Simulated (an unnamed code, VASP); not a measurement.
Re: VASP beside the unnamed code

POSCAR

```
Re
1.0
   -1.3840237454      1.3840237454      1.9573009285
    1.3840237454     -1.3840237454      1.9573009285
    1.3840237454      1.3840237454     -1.9573009285
Re
1
Direct
    0.0000000000      0.0000000000      0.0000000000
```

File INCAR.step1:

```
PREC = Accurate
ENCUT = 520
ISMEAR = 0
SIGMA = 0.1
LREAL = F
LASPH = T
NELM = 100
NBANDS = 10
GGA = PE
ALGO = Normal
EDIFF = 1E-4
LWAVE = T
LCHARG = F
```

Contents of INCAR.step2:

```
PREC = Accurate
ENCUT = 520
EDIFF = 1E-7
ISMEAR = 0
SIGMA = 0.1
LREAL = F
LASPH = T
NELM = 100
ALGO = Normal
ISIF = 2
LWAVE = F
LCHARG = F
METAGGA = R2SCAN
LMIXTAU = T
NBANDS = 10
ISTART = 1
```

The input KPOINTS:

```
Automatic mesh
0
Gamma
  28 28 28
```

Input for the unnamed code:

```yaml
crystal:
  lattice:
    - [-1.3840237454, 1.3840237454, 1.9573009285]
    - [1.3840237454, -1.3840237454, 1.9573009285]
    - [1.3840237454, 1.3840237454, -1.9573009285]
  atoms:
    - { symbol: Re, position: [0.0, 0.0, 0.0] }
basis:
  ecutwfc: 500
kpoints:
  mp_grid: { grid: [28, 28, 28] }
  band_path:
    path:
      - [[0.0, 0.0, 0.0], [0.50000036, -0.50000036, 0.0], [0.62500018, -0.37500054, 2.7e-07]]
      - [[0.37500027, -0.37500027, 0.37500027], [0.0, 0.0, 0.0], [0.49999982, -5.4e-07, 5.4e-07], [0.50000036, -0.50000036, 0.25000018], [0.50000036, -0.50000036, 0.0]]
    npoints: 14
hamiltonian:
  xc: r2scan
scf:
  occupations: { method: gaussian, width: 0.1 }
  n_extra_bands: 6
output:
  forces: true
  stress: true
  eigenvalues: true
  populations: true
  dos: { projected: true, de: 0.02, nscf_kmesh: { grid: [34, 34, 34] } }
  bader: true
  write_density: true
  write_potential: true
  elf: true
  volumetric_format: npy
```

Alike in both runs: task single point; functional r2SCAN; k mesh 28 × 28 × 28; occupations gaussian, width 0.1 eV; no spin polarisation.

|  | VASP | unnamed code |
| --- | --- | --- |
| version | VASP 6.6.1 | unnamed code |
| potentials or method | VASP PAW PBE potentials, release 64 (Re) | scalar-relativistic, plane waves, PAW |
| plane-wave cutoff (eV) | 520 | 500 |
| valence electrons in the cell | 7 | 15 |

VASP gave:

* gap on the k mesh at the Fermi level (eV): none
* pressure (GPa): -6.4

Task: What did the unnamed code give for the same quantities?

Result: gap on the k mesh at the Fermi level (eV): none; pressure (GPa): -6.3.

VASP's potentials were made for PBE, not for r2SCAN. A gap of «none» marks a metal or a gap that the smearing closes. With one functional, cell and mesh, what is left measures potentials, basis and numerics. VASP's potentials hold 7 valence electrons a cell and the unnamed code's 15, so a difference there can come from the potentials and not from the codes. The unnamed code's warnings: structure snapped to symmetry.

Neither program's run includes spin-orbit coupling.

Cost of the runs:

- unnamed code: 29 s of wall time on 1 thread of an Intel Xeon at 2.7 GHz, started by `dft run input.yaml --threads 1 --pin off --max-ram 2560MiB --backend cpu --events-out ev --progress --plain --runs-dir out`.

Each run was timed once on a host shared with other jobs, which can slow it. A time includes anything else that the run computed. The unnamed code was a development build.
